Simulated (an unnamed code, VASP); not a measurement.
## Ta2Ru in VASP and in the unnamed code

```
Ta Ru
1.0
     4.68408    0.00000    0.00000
     0.00000    4.68408    0.00000
     0.00000    0.00000    4.68408
Ta Ru
4 2
Direct
  0.25000 0.25000 0.25000
  0.75000 0.75000 0.25000
  0.25000 0.75000 0.75000
  0.75000 0.25000 0.75000
  0.00000 0.00000 0.00000
  0.50000 0.50000 0.50000
```

Change from the starting cell: species swapped into the Pb2O type (Pn-3m, No. 224).

Alike in both runs: task relaxation of cell and atoms; functional PBE; k mesh 4 × 4 × 4; occupations gaussian, width 0.1 eV; no spin polarisation.

|  | VASP | unnamed code |
| --- | --- | --- |
| version | VASP 6.6.1 | unnamed code |
| potentials or method | VASP PAW PBE potentials, release 64 (Ta_pv, Ru_pv) | scalar-relativistic, plane waves, PAW |
| plane-wave cutoff (eV) | 600 | 420 |
| valence electrons in the cell | 72 | 84 |

|  | VASP | unnamed code | unnamed code less VASP |
| --- | --- | --- | --- |
| gap on the k mesh at the Fermi level, each at its own relaxed structure (eV) | none | none | - |
| relaxed volume (Å³/atom) | 25.82 | 25.70 | -0.122 |
| relaxed length of the cell vector where the two differ most in proportion (Å) | 5.371 | 5.363 | -0.0084 |

A gap of «none» marks a metal or a gap that the smearing closes. VASP's potentials hold 72 valence electrons a cell and the unnamed code's 84, so a difference there can come from the potentials and not from the codes.

Neither program's run includes spin-orbit coupling. Noted on VASP's run: the volume moved by over 15 %.

How long it took:

|  | VASP | unnamed code |
| --- | --- | --- |
| wall time | not given | 64 s |
| run on | 1 core | 1 thread |
| processor | Intel Xeon 6975P-C (Granite Rapids) | Intel Xeon at 2.5 GHz (Skylake/Cascade Lake) |
| launch command | `mpirun -np 1 vasp_std > vasp.out` | `dft run input.yaml --threads 1 --pin off --max-ram 2560MiB --backend cpu --events-out ev --progress --plain --runs-dir out` |

Each run was timed once on a host shared with other jobs, which can slow it. The unnamed code's time covers its whole relaxation, of 8 steps. The unnamed code was a development build.
